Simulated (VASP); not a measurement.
Wanted: the native input for a VASP 6.6.1 run.

```yaml
Task: single point
Functional: PBE
Potentials_or_basis: VASP PAW PBE potentials, release 64 (Al, N)
Cutoff: 520 eV
k_mesh: 12 × 12 × 2
Occupations: gaussian, width 0.02 eV
Spin: no spin polarisation
Dipole_correction: no
Further_INCAR_settings: ALGO = Normal; EDIFF = 1e-07; NBANDS = 36
```

The structure of AlN lies in POSCAR:

```
AlN
1.0
    3.1237492540      0.0000000000      0.0000000000
   -1.5618746270      2.7052462090      0.0000000000
    0.0000000000      0.0000000000     15.1322258308
Al N
6 6
Direct
    0.0000000000      0.0000000000     -0.0009101310
    0.3333333333      0.6666666667      0.1667485428
    0.0000000000      0.0000000000      0.3328807063
    0.3333333333      0.6666666667      0.4990810092
    0.0000000000      0.0000000000      0.6652842740
    0.6666666667      0.3333333333      0.8329458578
    0.0000000000      0.0000000000      0.1259275904
    0.3333333333      0.6666666667      0.2927971464
    0.0000000000      0.0000000000      0.4589592351
    0.3333333333      0.6666666667      0.6251663717
    0.0000000000      0.0000000000      0.7921160088
    0.6666666667      0.3333333333      0.9590033886
```

The input as run:

INCAR

```
SYSTEM = AlN
PREC = Accurate
ENCUT = 520
EDIFF = 1E-7
ISMEAR = 0
SIGMA = 0.02
LREAL = .False.
LASPH = .True.
NELM = 80
ALGO = Normal
ISIF = 2
LWAVE = .False.
LCHARG = .False.
GGA = PE
NBANDS = 36
```

KPOINTS

```
Automatic mesh
0
Gamma
  12 12 2
  0 0 0
```

Potentials or basis: VASP PAW PBE potentials, release 64 (Al, N).

Launch:

```sh
$ cat potpaw_PBE.64/Al/POTCAR potpaw_PBE.64/N/POTCAR > POTCAR
$ mpirun -np 1 vasp_std > vasp.out
```

It gave:

```
Pressure               : -0.3 GPa
Band gap on the k mesh : 4.02 eV
```

Wall time 70 s on 1 thread of Intel(R) Xeon(R) Platinum 8559C (Emerald Rapids), on a shared host, peak memory 0.31 GiB.
